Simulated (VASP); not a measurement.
Wanted: the native input for a VASP 6.6.1 run.

- Task: single point
- Functional: PBE
- Potentials or basis: VASP PAW PBE potentials, release 64 (Al, Co, Ni)
- Cutoff: 520 eV
- k mesh: 8 × 8 × 2
- Occupations: gaussian, width 0.2 eV
- Spin: no spin polarisation
- Dipole correction: no
- Further INCAR settings: ALGO = Fast; EDIFF = 1e-06; NBANDS = 42

The structure of Al5Co3Ni2 lies in POSCAR:

```
Al5Co3Ni2
1.0
    2.8455942558      0.0000000000      0.0000000000
    0.0000000000      2.8455942558      0.0000000000
    0.0000000000      0.0000000000     14.5829759201
Al Co Ni
5 3 2
Direct
    0.0000000000      0.0000000000      0.5985542342
    0.0000000000      0.0000000000      0.4014457658
    1.0000000000      0.0000000000      0.2040218952
    0.0000000000      0.0000000000      0.0000000000
    1.0000000000      1.0000000000      0.7959781048
    0.5000000000      0.5000000000      0.5000000000
    0.5000000000      0.5000000000      0.3030737362
    0.5000000000      0.5000000000      0.6969262638
    0.5000000000      0.5000000000      0.1029697602
    0.5000000000      0.5000000000      0.8970302398
```

One way to write it, as run:

INCAR

```
SYSTEM = Al5Co3Ni2
ALGO = Fast ; EDIFF = 1E-6
ENCUT = 520 ; GGA = PE
ISIF = 2 ; ISMEAR = 0
LASPH = .True. ; LCHARG = .False.
LREAL = .False. ; LWAVE = .False.
NBANDS = 42 ; NELM = 60
PREC = Accurate ; SIGMA = 0.2
```

KPOINTS

```
k-points
0
Gamma
  8 8 2
  0 0 0
```

Potentials or basis: VASP PAW PBE potentials, release 64 (Al, Co, Ni).

The run is started by

```sh
$ cat potpaw_PBE.64/Al/POTCAR potpaw_PBE.64/Co/POTCAR potpaw_PBE.64/Ni/POTCAR > POTCAR
$ mpirun -np 1 vasp_std > vasp.out
```

Results of the run:

```json
{
  "Pressure": "0.2 GPa",
  "Largest force": "0.013 eV/Å",
  "Band gap on the k mesh": "zero (bands 31 and 32 overlap by 1.10 eV)"
}
```

Caveat: the run has no spin polarisation.

Wall time 8.4 min on 1 thread of Intel Xeon 8259CL, with other jobs on the host, peak memory 0.32 GiB.
